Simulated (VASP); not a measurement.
# NaF (Fm-3m) in VASP: further runs

NaF is run at these levels: PBEsol, LDA; tasks: single point.

All numbers are computed with VASP 6.6.1; they aren't measurements. Logs are shortened: lines on timing, memory, paths and dates and some standing lists are left out, and cuts for length are marked.

## 1. The cell of the first run

The structure is cubic, space group Fm-3m (No. 225). Conventional cell: a = 4.594 Å, b = 4.594 Å, c = 4.594 Å, α = 90.00°, β = 90.00°, γ = 90.00°. Na (site symmetry m-3m) has 6 F at 2.30 Å within 3.0 Å. F (site symmetry m-3m) has 6 Na at 2.30 Å within 3.0 Å.

## 2. Single point, PBEsol

Contents of INCAR:

```
SYSTEM = NaF
ALGO = Normal
EDIFF = 1E-6
ENCUT = 600
GGA = PS
GGA_COMPAT = .False.
ISIF = 2
ISMEAR = 0
LASPH = .True.
LCHARG = .False.
LREAL = .False.
LWAVE = .False.
NBANDS = 14
NELM = 120
PREC = Accurate
SIGMA = 0.01
```

Contents of KPOINTS:

```
k-points
0
Gamma
  6 6 6
  0 0 0
```

Contents of POSCAR:

```
NaF
1.0
    0.0000000000      2.2971680762      2.2971680762
    2.2971680762      0.0000000000      2.2971680762
    2.2971680762      2.2971680762      0.0000000000
Na F
1 1
Direct
    0.0000000000      0.0000000000      0.0000000000
    0.5000000000      0.5000000000      0.5000000000
```

Potentials or basis: VASP PAW PBE potentials, release 64 (Na_pv, F).

The run is started by

```sh
cat potpaw_PBE.64/Na_pv/POTCAR potpaw_PBE.64/F/POTCAR > POTCAR
mpirun -np 1 vasp_std > vasp.out
```

OUTCAR:

```text
SYSTEM = NaF
   EDIFF = 1E-6
   ENCUT = 600
   GGA = PS
   ISIF = 2
   ISMEAR = 0
   LASPH = .True.
   LREAL = .False.
   NELM = 120
   PREC = Accurate

 ion  position               nearest neighbor table
   1  0.000  0.000  0.000-   2 2.30   2 2.30   2 2.30   2 2.30   2 2.30   2 2.30
   2  0.500  0.500  0.500-   1 2.30   1 2.30   1 2.30   1 2.30   1 2.30   1 2.30

  LATTYP: Found a face centered cubic cell.
 ALAT       =     4.5943361524

  Lattice vectors:

 A1 = (   0.0000000000,   2.2971680762,   2.2971680762)
 A2 = (   2.2971680762,   0.0000000000,   2.2971680762)
 A3 = (   2.2971680762,   2.2971680762,   0.0000000000)

Analysis of symmetry for initial positions (statically):
=====================================================================
 Subroutine PRICEL returns:
 Original cell was already a primitive cell.

 Routine SETGRP: Setting up the symmetry group for a
 face centered cubic supercell.

 Subroutine GETGRP returns: Found 48 space group operations
 (whereof 48 operations were pure point group operations)
 out of a pool of 48 trial point group operations.

The static configuration has the point symmetry O_h .

Analysis of symmetry for dynamics (positions and initial velocities):
=====================================================================
 Subroutine PRICEL returns:
 Original cell was already a primitive cell.

 Routine SETGRP: Setting up the symmetry group for a
 face centered cubic supercell.

 Subroutine GETGRP returns: Found 48 space group operations
 (whereof 48 operations were pure point group operations)
 out of a pool of 48 trial point group operations.

The dynamic configuration has the point symmetry O_h .

 Subroutine INISYM returns: Found 48 space group operations
 (whereof 48 operations are pure point group operations),
 and found     1 'primitive' translations

----------------------------------------------------------------------------------------

                                     Primitive cell

  volume of cell :      24.2442

  direct lattice vectors                    reciprocal lattice vectors
     0.000000000  2.297168076  2.297168076    -0.217659302  0.217659302  0.217659302
     2.297168076  0.000000000  2.297168076     0.217659302 -0.217659302  0.217659302
     2.297168076  2.297168076  0.000000000     0.217659302  0.217659302 -0.217659302

  length of vectors
     3.248686248  3.248686248  3.248686248     0.376996970  0.376996970  0.376996970

  position of ions in fractional coordinates (direct lattice)
     0.000000000  0.000000000  0.000000000
     0.500000000  0.500000000  0.500000000

  ion indices of the primitive-cell ions
   primitive index   ion index
                 1           1
                 2           2

----------------------------------------------------------------------------------------

 KPOINTS: k-points

Automatic generation of k-mesh.
 Grid dimensions read from file:
 generate k-points for:    6    6    6

 Generating k-lattice:

  Cartesian coordinates                     Fractional coordinates (reciprocal lattice)
    -0.036276550  0.036276550  0.036276550     0.166666667  0.000000000  0.000000000
     0.036276550 -0.036276550  0.036276550     0.000000000  0.166666667  0.000000000
     0.036276550  0.036276550 -0.036276550     0.000000000  0.000000000  0.166666667

  Length of vectors
     0.062832828  0.062832828  0.062832828

  Shift w.r.t. Gamma in fractional coordinates (k-lattice)
     0.000000000  0.000000000  0.000000000

 Subroutine IBZKPT returns following result:
 ===========================================

 Found     16 irreducible k-points:

 Following reciprocal coordinates:
            Coordinates               Weight
  0.000000  0.000000  0.000000      1.000000
  0.166667  0.000000  0.000000      8.000000
  0.333333  0.000000  0.000000      8.000000
  0.500000  0.000000  0.000000      4.000000
  0.166667  0.166667  0.000000      6.000000
  0.333333  0.166667  0.000000     24.000000
[... 8 lines left out ...]
 -0.333333  0.333333  0.166667     24.000000
 -0.333333  0.500000  0.166667     12.000000
   k-points           NKPTS =     16   k-points in BZ     NKDIM =     16   number of bands    NBANDS=     14
   number of dos      NEDOS =    301   number of ions     NIONS =      2
   total plane-waves  NPLWV =  21952
   dimension x,y,z NGX =    28 NGY =   28 NGZ =   28
   dimension x,y,z NGXF=    56 NGYF=   56 NGZF=   56
   ions per type =               1   1
   NGX,Y,Z   is equivalent  to a cutoff of  14.33, 14.33, 14.33 a.u.
   NGXF,Y,Z  is equivalent  to a cutoff of  28.66, 28.66, 28.66 a.u.
 SYSTEM =  NaF
   PREC   = accura    normal or accurate (medium, high low for compatibility)
   ISTART =      0    job   : 0-new  1-cont  2-samecut
   ICHARG =      2    charge: 1-file 2-atom 10-const
   ISPIN  =      1    spin polarized calculation?
   LNONCOLLINEAR =      F non collinear calculations
   LSORBIT =      F    spin-orbit coupling
   LASPH  =      T    aspherical Exc in radial PAW
   ENCUT  =  600.0 eV  44.10 Ry    6.64 a.u.   6.49  6.49  6.49*2*pi/ulx,y,z
   NELM   =    120;   NELMIN=  2; NELMDL= -5     # of ELM steps
   EDIFF  = 0.1E-05   stopping-criterion for ELM
   LREAL  =      F    real-space projection
   EDIFFG = 0.1E-04   stopping-criterion for IOM
   NSW    =      0    number of steps for IOM
   IBRION =     -1    ionic relax: 0-MD 1-quasi-New 2-CG
   NFREE  =      0    steps in history (QN), initial steepest desc. (CG)
   ISIF   =      2    stress and relaxation
   ISYM   =      2    0-nonsym 1-usesym 2-fastsym
   POTIM  = 0.5000    time-step for ionic-motion
   TEBEG  =    0.0;   TEEND  =   0.0 temperature during run
   PSTRESS=    0.0 pullay stress
   NELECT =      14.0000    total number of electrons
   NUPDOWN=      -1.0000    fix difference up-down
   EMIN   =  10.00;   EMAX   =-10.00  energy-range for DOS
   EFERMI =   0.00;   METHOD = LEGACY
   ISMEAR =     0;   SIGMA  =   0.01  broadening in eV -4-tet -1-fermi 0-gaus
   EFERMI_NEDOS =   21; number of points for ismear=-14 and -15
   IALGO  =     38    algorithm
   IMIX   =      4    mixing-type and parameters
     AMIX     =   0.40;   BMIX     =  1.00
     AMIX_MAG =   1.60;   BMIX_MAG =  1.00
  volume/ion in A,a.u.               =      12.12        81.80
  Fermi-wavevector in a.u.,A,eV,Ry     =   1.363269  2.576204 25.286442  1.858501
  Thomas-Fermi vector in A             =   2.489686
   LORBIT       =      0    0 simple, 1 ext, 2 COOP (PROOUT), +10 PAW based schemes
   GGA     = PS    functional components
   LHFCALC =     F    Hartree Fock is set to
   AEXX    =    0.0000 exact exchange contribution
   IVDW    =     0    specifies the selected vdW correction
   LEPSILON=     F    determine dielectric tensor
   LRPA    =     F    only Hartree local field effects (RPA)
 non-spin polarized calculation
 Gauss-broadening in eV      SIGMA  =   0.01
  energy-cutoff  :      600.00
  volume of cell :       24.24
 maximum number of plane-waves:       869
 NGX is ok and might be reduce to    28
   NGX = 13   NGY = 13   NGZ = 13

 number of electron      14.0000002 magnetization

 Free energy of the ion-electron system (eV)
  ---------------------------------------------------
  ext. energy  EPLUGINS =         0.00000000
  ---------------------------------------------------
  free energy    TOTEN  =        -8.76761524 eV

  energy without entropy =       -8.76761524  energy(sigma->0) =       -8.76761524

 E-fermi :  -2.0160     XC(G=0):  -9.4637

 val. band max:       -2.0667490664   @ k =   0.0000   0.0000   0.0000
 cond. band min:       4.2313387284   @ k =   0.0000   0.0000   0.0000
 fundamental gap:      6.2980877948
 Fermi energy:        -2.0159986449

 k-point     1 :       0.0000    0.0000    0.0000
  band No.  band energies     occupation
      1     -21.1690      2.00000
      2     -20.7583      2.00000
      3     -20.7583      2.00000
      4     -20.7583      2.00000
      5      -2.0667      2.00000
      6      -2.0667      2.00000
      7      -2.0667      2.00000
      8       4.2313      0.00000
      9      16.9586      0.00000
     10      16.9586      0.00000
     11      16.9586      0.00000
     12      19.6954      0.00000
     13      22.1128      0.00000
     14      22.1128      0.00000

 k-point     2 :       0.1667    0.0000    0.0000
  band No.  band energies     occupation
      1     -21.4138      2.00000
      2     -20.7616      2.00000
      3     -20.7616      2.00000
      4     -20.4752      2.00000
      5      -2.5803      2.00000
      6      -2.1355      2.00000
      7      -2.1355      2.00000
      8       5.1810      0.00000
      9      14.4175      0.00000
     10      17.3812      0.00000
     11      17.3812      0.00000
     12      21.2871      0.00000
     13      21.2871      0.00000
     14      22.3061      0.00000

 k-point     3 :       0.3333    0.0000    0.0000
  band No.  band energies     occupation
      1     -21.6683      2.00000
      2     -20.7683      2.00000
      3     -20.7683      2.00000
      4     -20.1428      2.00000
      5      -3.3967      2.00000
      6      -2.2713      2.00000
      7      -2.2713      2.00000
      8       7.1816      0.00000
      9      11.9261      0.00000
     10      18.0572      0.00000
     11      18.0572      0.00000
     12      20.8044      0.00000
     13      20.8044      0.00000
     14      22.2641      0.00000
[... 188 lines left out ...]
 k-point    15 :      -0.3333    0.3333    0.1667
  band No.  band energies     occupation
      1     -21.4766      2.00000
      2     -20.8434      2.00000
      3     -20.8169      2.00000
      4     -20.2440      2.00000
      5      -3.2599      2.00000
      6      -2.8335      2.00000
      7      -2.5020      2.00000
      8      10.3315      0.00000
      9      10.8731      0.00000
     10      14.2668      0.00000
     11      16.1222      0.00000
     12      20.7627      0.00000
     13      21.4715      0.00000
     14      26.2054      0.00000

 k-point    16 :      -0.3333    0.5000    0.1667
  band No.  band energies     occupation
      1     -21.2721      2.00000
      2     -20.8920      2.00000
      3     -20.8425      2.00000
      4     -20.4067      2.00000
      5      -3.2025      2.00000
      6      -2.7472      2.00000
      7      -2.6256      2.00000
      8      11.1304      0.00000
      9      11.1305      0.00000
     10      12.7179      0.00000
     11      15.8606      0.00000
     12      19.5876      0.00000
     13      24.2597      0.00000
     14      24.2768      0.00000

------------------------ aborting loop because EDIFF is reached ----------------------------------------

  FORCE on cell =-STRESS in cart. coord.  units (eV):
  Direction    XX          YY          ZZ          XY          YZ          ZX
  --------------------------------------------------------------------------------------
  -------------------------------------------------------------------------------------
  Total        0.1543624      0.1543624      0.1543624      0.0000000     -0.0000000      0.0000000
  in kB       10.2010219     10.2010219     10.2010219      0.0000000     -0.0000000      0.0000000
  external PRESSURE =      10.2010219 kB  Pullay stress =       0.0000000 kB

 VOLUME and BASIS-vectors are now :
 -----------------------------------------------------------------------------
  energy-cutoff  :      600.00
  volume of cell :       24.24
      direct lattice vectors                 reciprocal lattice vectors
     0.000000000  2.297168076  2.297168076    -0.217659302  0.217659302  0.217659302
     2.297168076  0.000000000  2.297168076     0.217659302 -0.217659302  0.217659302
     2.297168076  2.297168076  0.000000000     0.217659302  0.217659302 -0.217659302

 POSITION                                       TOTAL-FORCE (eV/Angst)
 -----------------------------------------------------------------------------------
      0.00000      0.00000      0.00000        -0.000000      0.000000      0.000000
      2.29717      2.29717      2.29717         0.000000     -0.000000     -0.000000
 -----------------------------------------------------------------------------------
    total drift:                                0.000000      0.000000      0.000000

  FREE ENERGIE OF THE ION-ELECTRON SYSTEM (eV)
  ---------------------------------------------------
  free  energy   TOTEN  =        -8.7676152446 eV

  energy  without entropy=       -8.7676152446  energy(sigma->0) =       -8.76761524
```

Wall time 11 s (1 thread of Intel Xeon 8481C, shared host); peak memory 0.15 GiB.

What came out:

| Property | Result |
| --- | --- |
| Free energy | -8.7676 eV |
| Pressure | 1.0 GPa |
| Band gap on the k mesh | 6.30 eV |

Caveat: the PAW data sets were made with another functional, which shifts forces and pressure a little.

## 3. Single point, LDA

Contents of INCAR:

```
SYSTEM = NaF
PREC = Accurate ; ENCUT = 600
EDIFF = 1E-6 ; ISMEAR = 0
SIGMA = 0.01 ; LREAL = .FALSE.
LASPH = .TRUE. ; NELM = 120
ALGO = Normal ; ISIF = 2
LWAVE = .FALSE. ; LCHARG = .FALSE.
NBANDS = 14 ; GGA_COMPAT = .FALSE.
```

Contents of KPOINTS:

```
regular mesh
0
G
  6 6 6
  0 0 0
```

POSCAR is that of step 2.

Potentials or basis: VASP PAW LDA potentials, release 64 (Na_pv, F).

The run is started by

```sh
cat potpaw_LDA.64/Na_pv/POTCAR potpaw_LDA.64/F/POTCAR > POTCAR
mpirun -np 1 vasp_std > vasp.out
```

Wall time 3.9 s (1 thread of Intel Xeon (Emerald Rapids), shared host); peak memory 0.13 GiB.

Results (log left out):

```yaml
Free_energy: -9.3213 eV
Pressure: -3.4 GPa
Band_gap_on_the_k_mesh: 6.10 eV
```

Levels at points of the mesh, in eV from the valence-band top:
```tsv
k point	band 4	band 5	band 6	band 7	band 8	band 9	band 10	band 11
(0.00, 0.00, 0.00)	-18.68	0.00	0.00	0.00	6.10	18.72	18.72	18.72
(0.50, 0.00, 0.00)	-17.76	-1.72	-0.28	-0.28	10.54	12.31	19.94	19.94
(0.50, 0.50, 0.00)	-18.51	-1.37	-0.43	-0.43	12.93	12.96	13.50	19.65
```

Caveat: the cell stands under tension.
